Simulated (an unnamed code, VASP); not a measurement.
TiO2: VASP beside the unnamed code

```
CELL_PARAMETERS angstrom
4.41347 0.00000 0.00000
0.00000 4.41347 0.00000
0.00000 0.00000 2.75345
ATOMIC_POSITIONS crystal
Ti 0.00000 0.00000 0.00000
Ti 0.50000 0.50000 0.50000
O 0.30514 0.30514 0.00000
O 0.19486 0.80514 0.50000
O 0.69486 0.69486 0.00000
O 0.80514 0.19486 0.50000
```

Change from the starting cell: strain -0.040 along x and y, -0.080 along z, atoms carried along.

Alike in both runs: task single point; functional r2SCAN; k mesh 6 × 6 × 8; occupations gaussian, width 0.05 eV; no spin polarisation; Hubbard terms Ti d U = 4.0 eV.

|  | VASP | unnamed code |
| --- | --- | --- |
| version | VASP 6.6.1 | unnamed code |
| potentials or method | VASP PAW PBE potentials, release 64 (Ti_sv, O) | scalar-relativistic, plane waves, PAW |
| plane-wave cutoff (eV) | 520 | 500 |
| valence electrons in the cell | 48 | 48 |

The unnamed code gave:

| Property | Result |
| --- | --- |
| gap on the k mesh at the Fermi level (eV) | 3.19 |
| least direct gap on the mesh (eV) | 3.22 |
| pressure (GPa) | 60.6 |
| traceless stress, the component that is largest in VASP (GPa) | 22.07 |
| rms of the force components (eV/Å) | 0.658 |

Q: Estimate VASP's values.

A: gap on the k mesh at the Fermi level (eV): 3.30; least direct gap on the mesh (eV): 3.30; pressure (GPa): 69.0; traceless stress, the component that is largest in VASP (GPa): 24.21; rms of the force components (eV/Å): 0.785.

VASP's potentials were made for PBE, not for r2SCAN. The programs project onto different local orbitals, so the same U acts differently, and such runs can settle in different states. Atom by atom the forces differ by 0.127 eV/Å (rms over components). The pressures are high and differ by over a tenth, so treat them with care.

Noted on VASP's run: the cell as given lies far from equilibrium.

Time and hardware:

- unnamed code: 6.8 s of wall time on 2 threads of an AMD EPYC 7R43 (Zen 3), started by `dft run input.yaml --threads 2 --pin off --max-ram 5120MiB --backend cpu --events-out ev --progress --plain --runs-dir out`.

Each run was timed once on a shared host, so it is rough. A time includes anything else that the run computed. The unnamed code was a development build. These times show the scale of the cost.
